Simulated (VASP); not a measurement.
# SiC3 (C2/m) in VASP: single point with PBEsol

Aim: the single point of SiC3 with PBEsol.

Program: VASP 6.6.1. These are calculated values, not measurements. Logs are shortened: lines on timing, memory, paths and dates and some standing lists are left out, and cuts for length are marked.

**1. The cell of the first run**

It takes space group C2/m (No. 12, monoclinic). Conventional cell: a = 9.391 Å, b = 2.825 Å, c = 5.031 Å, α = 90.00°, β = 100.18°, γ = 90.00°. C (site symmetry m) has 4 C at 1.57 to 1.76 Å within 2.1 Å. Within 2.1 Å of C (site symmetry m) lie 2 C at 1.57 Å and 2 Si at 1.79 Å. Within 2.3 Å of C (site symmetry m) lie 3 C at 1.72 to 1.76 Å and 1 Si at 1.84 Å. Si (site symmetry m) has 3 C at 1.79 to 1.84 Å and 1 Si at 2.12 Å within 2.4 Å.

**2. Single point, PBEsol**

INCAR

```
ALGO = Normal
EDIFF = 1E-6
ENCUT = 600
GGA = PS
GGA_COMPAT = False
ISIF = 2
ISMEAR = 0
LASPH = True
LCHARG = True
LELF = True
LREAL = False
LVHAR = True
LWAVE = False
NBANDS = 26
NELM = 120
PREC = Accurate
SIGMA = 0.02
```

KPOINTS

```
k-points
0
Gamma
  6 6 4
```

POSCAR

```
SiC3
1.0
    0.0000000000     -1.9972917801     -1.9972917801
    1.9867889829      4.0071113748     -2.0098195946
    4.1100180321     -2.0511164096      2.0511164096
C Si
6 2
Direct
    0.7448944287      0.4897888574      0.2594888889
    0.4871982577     -0.0256034847      0.4629745976
    0.2641212510      0.5282425020      0.7459051300
    0.7983787490      0.5967574980      0.9415948700
    0.5753017423      0.1506034847      0.2245254024
    0.3176055713      0.6352111426      0.4280111111
   -0.0030474745     -0.0060949490      0.0333190479
    0.0655474745      0.1310949490      0.6541809521
```

Potentials or basis: VASP PAW PBE potentials, release 64 (C, Si).

Command:

```
$ cat potpaw_PBE.64/C/POTCAR potpaw_PBE.64/Si/POTCAR > POTCAR
$ mpirun -np 1 vasp_std > vasp.out
```

OUTCAR:

```text
EDIFF = 1E-6
   ENCUT = 600
   GGA = PS
   ISIF = 2
   ISMEAR = 0
   LASPH = True
   LREAL = False
   NELM = 120
   PREC = Accurate

 ion  position               nearest neighbor table
   1  0.745  0.490  0.259-   5 1.57   6 1.72   6 1.72   4 1.76
   2  0.487  0.974  0.463-   6 1.57   5 1.57   8 1.79   8 1.79   7 2.60   7 2.60
   3  0.264  0.528  0.746-   4 1.72   4 1.72   6 1.76   8 1.84
   4  0.798  0.597  0.942-   3 1.72   3 1.72   1 1.76   7 1.84
   5  0.575  0.151  0.225-   1 1.57   2 1.57   7 1.79   7 1.79   8 2.60   8 2.60
   6  0.318  0.635  0.428-   2 1.57   1 1.72   1 1.72   3 1.76
   7  0.997  0.994  0.033-   5 1.79   5 1.79   4 1.84   8 2.12   2 2.60   2 2.60   8 3.08
   8  0.066  0.131  0.654-   2 1.79   2 1.79   3 1.84   7 2.12   5 2.60   5 2.60   7 3.08

  LATTYP: Found a base centered monoclinic cell.
 ALAT       =     9.3912852385
 B/A-ratio  =     0.3007678983
 C/A-ratio  =     0.5356612100
 COS(beta)  =    -0.1767737210

  Lattice vectors:

 A1 = (   1.9867889829,   2.0098195947,  -4.0071113747)
 A2 = (   1.9867889829,   4.0071113748,  -2.0098195946)
 A3 = (   4.1100180321,  -2.0511164096,   2.0511164096)

Analysis of symmetry for initial positions (statically):
=====================================================================
 Subroutine PRICEL returns:
 Original cell was already a primitive cell.

 Routine SETGRP: Setting up the symmetry group for a
 base centered monoclinic supercell.

 Subroutine GETGRP returns: Found  4 space group operations
 (whereof  2 operations were pure point group operations)
 out of a pool of  4 trial point group operations.

The static configuration has the point symmetry C_1h.
 The point group associated with its full space group is C_2h.

Analysis of symmetry for dynamics (positions and initial velocities):
=====================================================================
 Subroutine PRICEL returns:
 Original cell was already a primitive cell.

 Routine SETGRP: Setting up the symmetry group for a
 base centered monoclinic supercell.

 Subroutine GETGRP returns: Found  4 space group operations
 (whereof  2 operations were pure point group operations)
 out of a pool of  4 trial point group operations.

The dynamic configuration has the point symmetry C_1h.
 The point group associated with its full space group is C_2h.

 Subroutine INISYM returns: Found  4 space group operations
 (whereof  2 operations are pure point group operations),
 and found     1 'primitive' translations

----------------------------------------------------------------------------------------

                                     Primitive cell

  volume of cell :      65.6709

  direct lattice vectors                    reciprocal lattice vectors
     0.000000000 -1.997291780 -1.997291780     0.062381951 -0.187838647 -0.312839326
     1.986788983  4.007111375 -2.009819595     0.124763902  0.125000679 -0.125000679
     4.110018032 -2.051116410  2.051116410     0.182996875 -0.060425519  0.060425519

  length of vectors
     2.824597123  4.903432149  5.030547214     0.370193610  0.216370910  0.201966192

  position of ions in fractional coordinates (direct lattice)
     0.744894429  0.489788857  0.259488889
     0.487198258  0.974396515  0.462974598
     0.264121251  0.528242502  0.745905130
     0.798378749  0.596757498  0.941594870
     0.575301742  0.150603485  0.224525402
     0.317605571  0.635211143  0.428011111
     0.996952525  0.993905051  0.033319048
     0.065547475  0.131094949  0.654180952

  ion indices of the primitive-cell ions
   primitive index   ion index
                 1           1
                 2           2
                 3           3
                 4           4
                 5           5
                 6           6
                 7           7
                 8           8

----------------------------------------------------------------------------------------

 KPOINTS: k-points

Automatic generation of k-mesh.
 Grid dimensions read from file:
 generate k-points for:    6    6    4

 Generating k-lattice:

  Cartesian coordinates                     Fractional coordinates (reciprocal lattice)
     0.010396992 -0.031306441 -0.052139888     0.166666667 -0.000000000  0.000000000
     0.020793984  0.020833446 -0.020833446     0.000000000  0.166666667  0.000000000
     0.045749219 -0.015106380  0.015106380     0.000000000  0.000000000  0.250000000

  Length of vectors
     0.061698935  0.036061818  0.050491548

  Shift w.r.t. Gamma in fractional coordinates (k-lattice)
     0.000000000  0.000000000  0.000000000

 Subroutine IBZKPT returns following result:
 ===========================================

 Found     47 irreducible k-points:

 Following reciprocal coordinates:
            Coordinates               Weight
  0.000000  0.000000  0.000000      1.000000
  0.166667  0.000000  0.000000      4.000000
  0.333333  0.000000  0.000000      4.000000
  0.500000  0.000000  0.000000      2.000000
  0.000000  0.166667  0.000000      2.000000
  0.166667  0.166667  0.000000      4.000000
[... 16 lines left out ...]
  0.500000  0.166667  0.250000      4.000000
 -0.333333  0.166667  0.250000      4.000000
 [... further k-points ...]
   k-points           NKPTS =     47   k-points in BZ     NKDIM =     47   number of bands    NBANDS=     26
   number of dos      NEDOS =    301   number of ions     NIONS =      8
   total plane-waves  NPLWV =  38400
   dimension x,y,z NGX =    24 NGY =   40 NGZ =   40
   dimension x,y,z NGXF=    48 NGYF=   80 NGZF=   80
   ions per type =               6   2
   NGX,Y,Z   is equivalent  to a cutoff of  14.13, 13.56, 13.22 a.u.
   NGXF,Y,Z  is equivalent  to a cutoff of  28.25, 27.12, 26.44 a.u.
 SYSTEM =  unknown system
   PREC   = accura    normal or accurate (medium, high low for compatibility)
   ISTART =      0    job   : 0-new  1-cont  2-samecut
   ICHARG =      2    charge: 1-file 2-atom 10-const
   ISPIN  =      1    spin polarized calculation?
   LNONCOLLINEAR =      F non collinear calculations
   LSORBIT =      F    spin-orbit coupling
   LASPH  =      T    aspherical Exc in radial PAW
   ENCUT  =  600.0 eV  44.10 Ry    6.64 a.u.   5.64  9.79 10.05*2*pi/ulx,y,z
   NELM   =    120;   NELMIN=  2; NELMDL= -5     # of ELM steps
   EDIFF  = 0.1E-05   stopping-criterion for ELM
   LREAL  =      F    real-space projection
   EDIFFG = 0.1E-04   stopping-criterion for IOM
   NSW    =      0    number of steps for IOM
   IBRION =     -1    ionic relax: 0-MD 1-quasi-New 2-CG
   NFREE  =      0    steps in history (QN), initial steepest desc. (CG)
   ISIF   =      2    stress and relaxation
   ISYM   =      2    0-nonsym 1-usesym 2-fastsym
   POTIM  = 0.5000    time-step for ionic-motion
   TEBEG  =    0.0;   TEEND  =   0.0 temperature during run
   PSTRESS=    0.0 pullay stress
   NELECT =      32.0000    total number of electrons
   NUPDOWN=      -1.0000    fix difference up-down
   EMIN   =  10.00;   EMAX   =-10.00  energy-range for DOS
   EFERMI =   0.00;   METHOD = LEGACY
   ISMEAR =     0;   SIGMA  =   0.02  broadening in eV -4-tet -1-fermi 0-gaus
   EFERMI_NEDOS =   21; number of points for ismear=-14 and -15
   IALGO  =     38    algorithm
   IMIX   =      4    mixing-type and parameters
     AMIX     =   0.40;   BMIX     =  1.00
     AMIX_MAG =   1.60;   BMIX_MAG =  1.00
  volume/ion in A,a.u.               =       8.21        55.40
  Fermi-wavevector in a.u.,A,eV,Ry     =   1.288251  2.434442 22.580106  1.659591
  Thomas-Fermi vector in A             =   2.420216
   LORBIT       =      0    0 simple, 1 ext, 2 COOP (PROOUT), +10 PAW based schemes
   GGA     = PS    functional components
   LHFCALC =     F    Hartree Fock is set to
   AEXX    =    0.0000 exact exchange contribution
   IVDW    =     0    specifies the selected vdW correction
   LEPSILON=     F    determine dielectric tensor
   LRPA    =     F    only Hartree local field effects (RPA)
 non-spin polarized calculation
 Gauss-broadening in eV      SIGMA  =   0.02
  energy-cutoff  :      600.00
  volume of cell :       65.67
 maximum number of plane-waves:      2205
 NGX is ok and might be reduce to    24

 number of electron      32.0000001 magnetization

 Free energy of the ion-electron system (eV)
  ---------------------------------------------------
  ext. energy  EPLUGINS =         0.00000000
  ---------------------------------------------------
  free energy    TOTEN  =       -63.55013207 eV

  energy without entropy =      -63.55013207  energy(sigma->0) =      -63.55013207

 E-fermi :  10.1502     XC(G=0): -12.1520

 val. band max:       10.0604669463   @ k =   0.0000   0.0000   0.0000
 cond. band min:      10.4694956902   @ k =   0.5000   0.0000   0.5000
 fundamental gap:      0.4090287439
 Fermi energy:        10.1502198229

 k-point     1 :       0.0000    0.0000    0.0000
  band No.  band energies     occupation
      1      -9.6079      2.00000
      2      -5.8449      2.00000
      3      -4.5152      2.00000
      4      -4.4659      2.00000
      5      -2.4212      2.00000
      6      -0.0875      2.00000
[... 18 lines left out ...]
     25      16.3091      0.00000
     26      16.3187      0.00000

 k-point     2 :       0.1667    0.0000    0.0000
  band No.  band energies     occupation
      1      -9.1682      2.00000
      2      -5.5930      2.00000
      3      -4.5677      2.00000
      4      -3.8085      2.00000
      5      -1.8635      2.00000
      6      -0.1548      2.00000
[... 18 lines left out ...]
     25      16.3873      0.00000
[... 608 lines left out ...]
     25      16.7979      0.00000
     26      18.2681      0.00000

 k-point    24 :      -0.3333    0.1667    0.2500
  band No.  band energies     occupation
      1      -7.8380      2.00000
      2      -5.3709      2.00000
      3      -3.7599      2.00000
      4      -2.8753      2.00000
      5      -1.3987      2.00000
      6      -0.4587      2.00000
[... 18 lines left out ...]
     25      16.9493      0.00000
     26      17.6126      0.00000

 [... further k-points ...]

------------------------ aborting loop because EDIFF is reached ----------------------------------------

  FORCE on cell =-STRESS in cart. coord.  units (eV):
  Direction    XX          YY          ZZ          XY          YZ          ZX
  --------------------------------------------------------------------------------------
  -------------------------------------------------------------------------------------
  Total        0.0304058      0.1178144      0.1178144     -0.0216256      0.0237877      0.0216258
  in kB        0.7418116      2.8743272      2.8743272     -0.5276017      0.5803514      0.5276067
  external PRESSURE =       2.1634886 kB  Pullay stress =       0.0000000 kB

 VOLUME and BASIS-vectors are now :
 -----------------------------------------------------------------------------
  energy-cutoff  :      600.00
  volume of cell :       65.67
      direct lattice vectors                 reciprocal lattice vectors
     0.000000000 -1.997291780 -1.997291780     0.062381951 -0.187838647 -0.312839326
     1.986788983  4.007111375 -2.009819595     0.124763902  0.125000679 -0.125000679
     4.110018032 -2.051116410  2.051116410     0.182996875 -0.060425519  0.060425519

 POSITION                                       TOTAL-FORCE (eV/Angst)
 -----------------------------------------------------------------------------------
      2.03961     -0.05737     -1.93992         0.007630      0.007343     -0.007343
      3.83875      1.98182     -1.98182         0.012597     -0.000192      0.000192
      4.11519      0.05926     -0.05926         0.003122      0.006551     -0.006551
      5.05560     -1.13464     -0.86265        -0.003122     -0.006551      0.006551
      1.22202     -1.00609     -0.99120        -0.012597      0.000192     -0.000192
      3.02116      1.03311     -1.03311        -0.007630     -0.007343      0.007343
      2.11162      1.92314     -3.92043         0.006592      0.005578     -0.005578
      2.94915     -0.94741      0.94741        -0.006592     -0.005578      0.005578
 -----------------------------------------------------------------------------------
    total drift:                                0.000000      0.000000      0.000000

  FREE ENERGIE OF THE ION-ELECTRON SYSTEM (eV)
  ---------------------------------------------------
  free  energy   TOTEN  =       -63.5501320705 eV

  energy  without entropy=      -63.5501320705  energy(sigma->0) =      -63.55013207
```

Run time: 85 s. Hardware: 1 thread of Intel Xeon 8481C, shared host; peak memory 0.22 GiB.

Results:

- Free energy: -63.5501 eV
- Pressure: 0.2 GPa
- Largest force: 0.013 eV/Å
- Band gap on the k mesh: 0.41 eV (least direct gap 1.72 eV)

Forces in eV/Å, atoms in the order of the input:
```
C    0.008  0.007 -0.007
C    0.013  0.000  0.000
C    0.003  0.007 -0.007
C   -0.003 -0.007  0.007
C   -0.013  0.000  0.000
C   -0.008 -0.007  0.007
Si   0.007  0.006 -0.006
Si  -0.007 -0.006  0.006
```

Levels at points of the mesh, in eV from the valence-band top:
| k point | band 13 | band 14 | band 15 | band 16 | band 17 | band 18 | band 19 | band 20 |
| --- | --- | --- | --- | --- | --- | --- | --- | --- |
| (0.00, 0.00, 0.00) | -3.84 | -1.94 | -0.50 | 0.00 | 1.72 | 2.35 | 2.92 | 3.00 |
| (0.50, 0.00, 0.00) | -6.05 | -5.14 | -4.60 | -3.25 | 2.70 | 3.60 | 3.69 | 4.52 |
| (0.00, 0.50, 0.00) | -2.89 | -2.68 | -1.25 | -1.22 | 1.14 | 1.33 | 2.15 | 3.93 |
| (0.00, 0.00, 0.50) | -4.34 | -3.49 | -2.59 | -0.63 | 2.56 | 2.74 | 2.84 | 4.02 |
| (0.50, 0.00, 0.50) | -5.33 | -4.30 | -3.30 | -1.67 | 0.41 | 1.44 | 1.79 | 1.96 |
| (0.00, 0.50, 0.50) | -3.90 | -3.05 | -2.69 | -1.26 | 1.27 | 2.29 | 3.32 | 3.92 |

Caveat: the PAW data sets were made with another functional, which shifts forces and pressure a little. A k mesh can miss the band edges.
